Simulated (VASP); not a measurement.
# GaAs in VASP: settings compared, part 2 of 2

VASP 6.6.1.

## (3) Single point, r2SCAN (shear xy strain -3.0%)

POSCAR reads:

```
GaAs
1.0
   -0.0424962764      2.8330850953      2.8330850953
    2.8330850953     -0.0424962764      2.8330850953
    2.7905888188      2.7905888188      0.0000000000
Ga As
1 1
Direct
   -0.0019506733     -0.0019506733      0.0019506733
    0.2519506733      0.2519506733      0.2480493267
```

INCAR.step1 reads:

```
SYSTEM = GaAs
PREC     = Accurate       ! precision mode
ENCUT    = 520            ! plane-wave cutoff, eV
ISMEAR   = 0              ! smearing method
SIGMA    = 0.01           ! smearing width, eV
LREAL    = .False.        ! projectors in reciprocal space
LASPH    = .True.         ! aspherical terms in the spheres
NELM     = 100            ! most SCF steps
NBANDS   = 16             ! bands
GGA      = PE             ! functional
ALGO     = Normal         ! electronic algorithm
EDIFF    = 1E-4           ! SCF threshold, eV
LWAVE    = .True.         ! write WAVECAR
LCHARG   = .False.        ! write CHGCAR
```

INCAR.step2 reads:

```
SYSTEM = GaAs
PREC     = Accurate       ! precision mode
ENCUT    = 520            ! plane-wave cutoff, eV
EDIFF    = 1E-7           ! SCF threshold, eV
ISMEAR   = 0              ! smearing method
SIGMA    = 0.01           ! smearing width, eV
LREAL    = .False.        ! projectors in reciprocal space
LASPH    = .True.         ! aspherical terms in the spheres
NELM     = 100            ! most SCF steps
ALGO     = Normal         ! electronic algorithm
ISIF     = 2              ! what is computed and relaxed
LWAVE    = .False.        ! write WAVECAR
LCHARG   = .True.         ! write CHGCAR
METAGGA  = R2SCAN         ! meta-GGA
LMIXTAU  = .True.       
LELF     = .True.         ! ELF
LVHAR    = .True.       
NBANDS   = 16             ! bands
ISTART   = 1
```

KPOINTS reads:

```
Automatic mesh
0
Gamma
  8 8 8
  0 0 0
```

Potentials or basis: VASP PAW PBE potentials, release 64 (Ga_d, As).

Run with:

```bash
$ cat potpaw_PBE.64/Ga_d/POTCAR potpaw_PBE.64/As/POTCAR > POTCAR
$ cp INCAR.step1 INCAR
$ mpirun -np 1 vasp_std > vasp.out
$ cp INCAR.step2 INCAR
$ mpirun -np 1 vasp_std > vasp.out
```

OUTCAR:

```text
SYSTEM = GaAs
   PREC = Accurate
   ENCUT = 520
   EDIFF = 1E-7
   ISMEAR = 0
   LREAL = .False.
   LASPH = .True.
   NELM = 100
   ISIF = 2
   METAGGA = R2SCAN
   ISTART = 1

 ion  position               nearest neighbor table
   1  0.998  0.998  0.002-   2 2.44   2 2.44   2 2.47   2 2.47
   2  0.252  0.252  0.248-   1 2.44   1 2.44   1 2.47   1 2.47

  LATTYP: Found a body centered orthorhombic cell.
 ALAT       =     3.9464885546
 B/A-ratio  =     1.0304568528
 C/A-ratio  =     1.4357498096

  Lattice vectors:

 A1 = (   0.0424962764,  -2.8330850953,  -2.8330850953)
 A2 = (  -0.0424962765,   2.8330850952,  -2.8330850953)
 A3 = (   2.8330850953,  -0.0424962764,   2.8330850953)

Analysis of symmetry for initial positions (statically):
=====================================================================
 Subroutine PRICEL returns:
 Original cell was already a primitive cell.

 Routine SETGRP: Setting up the symmetry group for a
 body centered orthorhombic supercell.

 Subroutine GETGRP returns: Found  4 space group operations
 (whereof  4 operations were pure point group operations)
 out of a pool of  8 trial point group operations.

The static configuration has the point symmetry C_2v.
[... 163 lines left out ...]

 val. band max:        3.7396386947   @ k =   0.0000   0.0000   0.0000
 cond. band min:       4.5434500695   @ k =   0.0000   0.0000   0.0000
 fundamental gap:      0.8038113748
 Fermi energy:         3.8105654145

 k-point     1 :       0.0000    0.0000    0.0000
  band No.  band energies     occupation
      1     -11.6063      2.00000
      2     -11.6058      2.00000
      3     -11.6050      2.00000
      4     -11.5179      2.00000
      5     -11.5177      2.00000
      6      -9.5432      2.00000
[... 433 lines left out ...]
      3     -11.5902      2.00000
      4     -11.5230      2.00000
      5     -11.5143      2.00000
      6      -8.8841      2.00000
[... 8 lines left out ...]
     15      14.3264      0.00000
     16      14.4263      0.00000

 [... further k-points ...]

------------------------ aborting loop because EDIFF is reached ----------------------------------------

  FORCE on cell =-STRESS in cart. coord.  units (eV):
  Direction    XX          YY          ZZ          XY          YZ          ZX
  --------------------------------------------------------------------------------------
  -------------------------------------------------------------------------------------
  Total        0.0446248      0.0446248      0.0314198      0.5180693      0.0000000      0.0000000
  in kB        1.5724474      1.5724474      1.1071395     18.2552298      0.0000000      0.0000000
  external PRESSURE =       1.4173447 kB  Pullay stress =       0.0000000 kB

 VOLUME and BASIS-vectors are now :
 -----------------------------------------------------------------------------
  energy-cutoff  :      520.00
  volume of cell :       45.47
      direct lattice vectors                 reciprocal lattice vectors
    -0.042496276  2.833085095  2.833085095    -0.173877883  0.173877883  0.176486051
     2.833085095 -0.042496276  2.833085095     0.173877883 -0.173877883  0.176486051
     2.790588819  2.790588819  0.000000000     0.179173656  0.179173656 -0.176486051

 POSITION                                       TOTAL-FORCE (eV/Angst)
 -----------------------------------------------------------------------------------
      2.79059      2.79059      5.65512         0.000000      0.000000      0.001423
      1.39529      1.39529      1.42760        -0.000000     -0.000000     -0.001423
 -----------------------------------------------------------------------------------
    total drift:                                0.000022      0.000022      0.005455

  FREE ENERGIE OF THE ION-ELECTRON SYSTEM (eV)
  ---------------------------------------------------
  free  energy   TOTEN  =       -27.0454160571 eV

  energy  without entropy=      -27.0454160571  energy(sigma->0) =      -27.04541606
```

Run time: 2.7 min. Hardware: 1 thread of Intel Xeon 6975P-C (Granite Rapids), shared host; peak memory 0.22 GiB.

Results:

```yaml
Free_energy: -27.0454 eV
Pressure: 0.1 GPa
Band_gap_on_the_k_mesh: 0.80 eV, direct
```

Levels at points of the mesh, in eV from the valence-band top:
| k point | band 6 | band 7 | band 8 | band 9 | band 10 | band 11 | band 12 | band 13 |
| --- | --- | --- | --- | --- | --- | --- | --- | --- |
| (0.00, 0.00, 0.00) | -13.28 | -0.23 | -0.13 | 0.00 | 0.80 | 3.76 | 3.95 | 4.09 |
| (0.50, 0.00, 0.00) | -11.51 | -6.93 | -1.27 | -1.17 | 1.37 | 4.89 | 4.99 | 8.25 |
| (0.50, 0.50, 0.00) | -10.69 | -7.08 | -3.04 | -2.69 | 1.48 | 2.01 | 10.61 | 10.77 |
| (0.00, 0.00, 0.50) | -11.39 | -6.87 | -1.41 | -1.33 | 1.07 | 4.75 | 4.84 | 8.08 |
| (0.50, 0.00, 0.50) | -10.68 | -7.08 | -2.87 | -2.87 | 1.65 | 1.83 | 10.56 | 10.65 |

Caveat: the cell differs from its parent crystal (shear xy strain -3.0%); the PAW data sets were made with another functional, which shifts forces and pressure a little. A k mesh can miss the band edges.

## (4) Single point, PBE

INCAR reads:

```
SYSTEM = GaAs
PREC = Accurate ; ENCUT = 520
EDIFF = 1E-7 ; ISMEAR = -1
SIGMA = 0.02 ; LREAL = .FALSE.
LASPH = .TRUE. ; NELM = 100
ALGO = Normal ; ISIF = 2
LWAVE = .FALSE. ; LCHARG = .FALSE.
GGA = PE ; NBANDS = 16
```

KPOINTS reads:

```
Automatic mesh
0
G
  8 8 8
  0 0 0
```

POSCAR reads:

```
GaAs
1.0
    0.0000000000      2.8330850953      2.8330850953
    2.8330850953      0.0000000000      2.8330850953
    2.8330850953      2.8330850953      0.0000000000
Ga As
1 1
Direct
    0.0000000000      0.0000000000      0.0000000000
    0.2500000000      0.2500000000      0.2500000000
```

Potentials or basis: VASP PAW PBE potentials, release 64 (Ga_d, As).

Run with:

```bash
$ cat potpaw_PBE.64/Ga_d/POTCAR potpaw_PBE.64/As/POTCAR > POTCAR
$ mpirun -np 1 vasp_std > vasp.out
```

OUTCAR:

```text
SYSTEM = GaAs
   PREC = Accurate
   ENCUT = 520
   EDIFF = 1E-7
   ISMEAR = -1
   LREAL = .FALSE.
   LASPH = .TRUE.
   NELM = 100
   ISIF = 2
   GGA = PE

 ion  position               nearest neighbor table
   1  0.000  0.000  0.000-   2 2.45   2 2.45   2 2.45   2 2.45
   2  0.250  0.250  0.250-   1 2.45   1 2.45   1 2.45   1 2.45

  LATTYP: Found a face centered cubic cell.
 ALAT       =     5.6661701906

  Lattice vectors:

[... 642 lines left out ...]

------------------------ aborting loop because EDIFF is reached ----------------------------------------

  FORCE on cell =-STRESS in cart. coord.  units (eV):
  Direction    XX          YY          ZZ          XY          YZ          ZX
  --------------------------------------------------------------------------------------
  -------------------------------------------------------------------------------------
  Total        0.8414038      0.8414038      0.8414038      0.0000000      0.0000000      0.0000000
  in kB       29.6419121     29.6419121     29.6419121      0.0000000      0.0000000      0.0000000
  external PRESSURE =      29.6419121 kB  Pullay stress =       0.0000000 kB

 VOLUME and BASIS-vectors are now :
 -----------------------------------------------------------------------------
  energy-cutoff  :      520.00
  volume of cell :       45.48
      direct lattice vectors                 reciprocal lattice vectors
     0.000000000  2.833085095  2.833085095    -0.176486051  0.176486051  0.176486051
     2.833085095  0.000000000  2.833085095     0.176486051 -0.176486051  0.176486051
     2.833085095  2.833085095  0.000000000     0.176486051  0.176486051 -0.176486051

 POSITION                                       TOTAL-FORCE (eV/Angst)
 -----------------------------------------------------------------------------------
      0.00000      0.00000      0.00000         0.000000      0.000000     -0.000000
      1.41654      1.41654      1.41654        -0.000000     -0.000000      0.000000
 -----------------------------------------------------------------------------------
    total drift:                                0.000002      0.000002      0.000002

  FREE ENERGIE OF THE ION-ELECTRON SYSTEM (eV)
  ---------------------------------------------------
  free  energy   TOTEN  =        -8.2531177463 eV

  energy  without entropy=       -8.2531177193  energy(sigma->0) =       -8.25311773
```

stdout:

```text
POSCAR found type information on POSCAR GaAs
 POSCAR found :  2 types and       2 ions
 scaLAPACK will be used
 LDA part: xc-table for (Slater+PW92), standard interpolation
 POSCAR, INCAR and KPOINTS ok, starting setup
 FFT: planning ... GRIDC
 FFT: planning ... GRID_SOFT
 FFT: planning ... GRID
 WAVECAR not read
 entering main loop
```

It took 27 s on 1 thread of AMD EPYC 7R43 (Zen 3), shared host; peak memory 0.14 GiB.

What came out:

* Free energy: -8.2531 eV
* Pressure: 3.0 GPa
* Band gap on the k mesh: 0.47 eV, direct

Levels at points of the mesh, in eV from the valence-band top:
```csv
k point,band 6,band 7,band 8,band 9,band 10,band 11,band 12,band 13
"(0.00, 0.00, 0.00)",-12.68,0.00,0.00,0.00,0.47,3.73,3.73,3.73
"(0.50, 0.00, 0.00)",-10.93,-6.60,-1.13,-1.13,0.98,4.63,4.63,7.75
"(0.50, 0.50, 0.00)",-10.20,-6.79,-2.66,-2.66,1.48,1.66,10.11,10.11
```

Expect the measured gap to be larger: semilocal functionals such as PBE lack the derivative discontinuity.

## (5) Single point, r2SCAN (epitaxial 111 strain -1.5%)

POSCAR reads:

```
GaAs
1.0
    0.0407578471      2.8313466659      2.8313466659
    2.8313466659      0.0407578471      2.8313466659
    2.8313466659      2.8313466659      0.0407578471
Ga As
1 1
Direct
    0.0009752656      0.0009752656      0.0009752656
    0.2490247344      0.2490247344      0.2490247344
```

INCAR.step1 reads:

```
PREC = Accurate ; ENCUT = 520
ISMEAR = 0 ; SIGMA = 0.01
LREAL = False ; LASPH = True
NELM = 100 ; NBANDS = 16
GGA = PE ; ALGO = Normal
EDIFF = 1E-4 ; LWAVE = True
LCHARG = False
```

INCAR.step2 reads:

```
PREC = Accurate ; ENCUT = 520
EDIFF = 1E-7 ; ISMEAR = 0
SIGMA = 0.01 ; LREAL = False
LASPH = True ; NELM = 100
ALGO = Normal ; ISIF = 2
LWAVE = False ; LCHARG = False
METAGGA = R2SCAN ; LMIXTAU = True
NBANDS = 16 ; ISTART = 1
```

KPOINTS reads:

```
Automatic mesh
0
Gamma
  8 8 8
```

Run with:

```bash
$ cat potpaw_PBE.64/Ga_d/POTCAR potpaw_PBE.64/As/POTCAR > POTCAR
$ cp INCAR.step1 INCAR
$ mpirun -np 1 vasp_std > vasp.out
$ cp INCAR.step2 INCAR
$ mpirun -np 1 vasp_std > vasp.out
```

Run time: 6.9 min. Hardware: 1 thread of AMD EPYC 7R43 (Zen 3), shared host; peak memory 0.17 GiB.

Results (log left out):

```
Free energy            : -27.0411 eV
Pressure               : 1.9 GPa
Largest force          : 0.004 eV/Å
Band gap on the k mesh : 1.05 eV, direct
```

Forces on the atoms (eV/Å):
```
Ga  -0.002 -0.002 -0.002
As   0.002  0.002  0.002
```

Stress tensor (GPa, compression positive):
```
 1.94 -0.93 -0.93
-0.93  1.94 -0.93
-0.93 -0.93  1.94
```

Levels at points of the mesh, in eV from the valence-band top:
```
           k point  band 7  band 8  band 9  band 10  band 11  band 12
(0.00, 0.00, 0.00)   -0.19    0.00    0.00     1.05     3.85     4.06
(0.50, 0.00, 0.00)   -6.96   -1.36   -1.26     1.27     4.86     4.94
(0.50, 0.50, 0.00)   -7.14   -2.99   -2.81     1.61     1.94    10.89
(0.50, 0.50, 0.50)   -7.02   -1.16   -1.16     1.58     5.04     5.04
```

Caveat: the cell differs from its parent crystal (epitaxial 111 strain -1.5%); the PAW data sets were made with another functional, which shifts forces and pressure a little.

## (6) Summary

```csv
level,cell,smearing,gap on the mesh (eV),pressure (GPa)
PBE,"a = 4.007, b = 4.007, c = 3.946 Å, angles 60.5, 60.5, 61.0°, 2 atoms",fermi-dirac 0.02 eV,0.34,3.0
r2SCAN,"a = 4.007, b = 4.007, c = 3.946 Å, angles 60.5, 60.5, 61.0°, 2 atoms",gaussian 0.01 eV,0.80,0.1
PBE,"a = 4.007 Å, angles 60.0°, 2 atoms",fermi-dirac 0.02 eV,0.47,3.0
r2SCAN,"a = 4.004 Å, angles 59.0°, 2 atoms",gaussian 0.01 eV,1.05,1.9
```

Alike in all rows: task single point; potentials or basis VASP PAW PBE potentials, release 64 (Ga_d, As); no spin polarisation; k mesh 8 × 8 × 8; cutoff (eV) 520.

Caveats: the PAW data sets were made with another functional, which shifts forces and pressure a little (some runs).

Absolute energies hang on the potentials; compare differences alone.
